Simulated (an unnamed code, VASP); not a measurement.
# One calculation of Cd3In3O2, two programs

```
CELL_PARAMETERS angstrom
4.44336 0.00000 0.00000
0.00000 4.44336 0.00000
0.00000 0.00000 10.78660
ATOMIC_POSITIONS crystal
Cd 0.00000 0.00000 0.22035
Cd 0.00000 0.00000 0.47748
Cd 0.00000 0.00000 0.73626
In 0.50000 0.00000 0.93797
In 0.00000 0.50000 0.93797
In 0.50000 0.50000 0.23751
O 0.50000 0.00000 0.13806
O 0.00000 0.50000 0.13806
```

Alike in both runs: functional PBE; k mesh 4 × 4 × 2; occupations gaussian, width 0.2 eV; no spin polarisation.

The unnamed code relaxed the structure, and its values are those at the end. VASP's run is a single point on that final structure, the one shown.

|  | VASP | unnamed code |
| --- | --- | --- |
| version | VASP 6.6.1 | unnamed code |
| potentials or method | VASP PAW PBE potentials, release 64 (Cd, In_d, O) | scalar-relativistic, plane waves, PAW |
| plane-wave cutoff (eV) | 520 | 420 |
| valence electrons in the cell | 87 | 111 |

|  | VASP | unnamed code | unnamed code less VASP |
| --- | --- | --- | --- |
| gap on the k mesh at the Fermi level (eV) | none | none | - |
| pressure (GPa) | 0.2 | 0.0 | -0.17 |
| rms of the force components (eV/Å) | 0.019 | 0.013 | -0.0068 |

A gap of «none» marks a metal or a gap that the smearing closes. VASP's potentials hold 87 valence electrons a cell and the unnamed code's 111, so a difference there can come from the potentials and not from the codes.

Cost of the runs:

|  | unnamed code | VASP |
| --- | --- | --- |
| wall time | 127 s | not given |
| run on | 1 thread | 1 core |
| processor | Intel Xeon 6975P-C (Granite Rapids) | Intel Xeon 6975P-C (Granite Rapids) |
| launch command | `dft run input.yaml --threads 1 --pin off --max-ram 2560MiB --backend cpu --events-out ev --progress --plain --runs-dir out` | `mpirun -np 1 vasp_std > vasp.out` |

Each time is that of a single run on a shared host, so it is rough. The unnamed code's time covers its whole relaxation, of 17 steps. The unnamed code was a development build. These times show the scale of the cost.
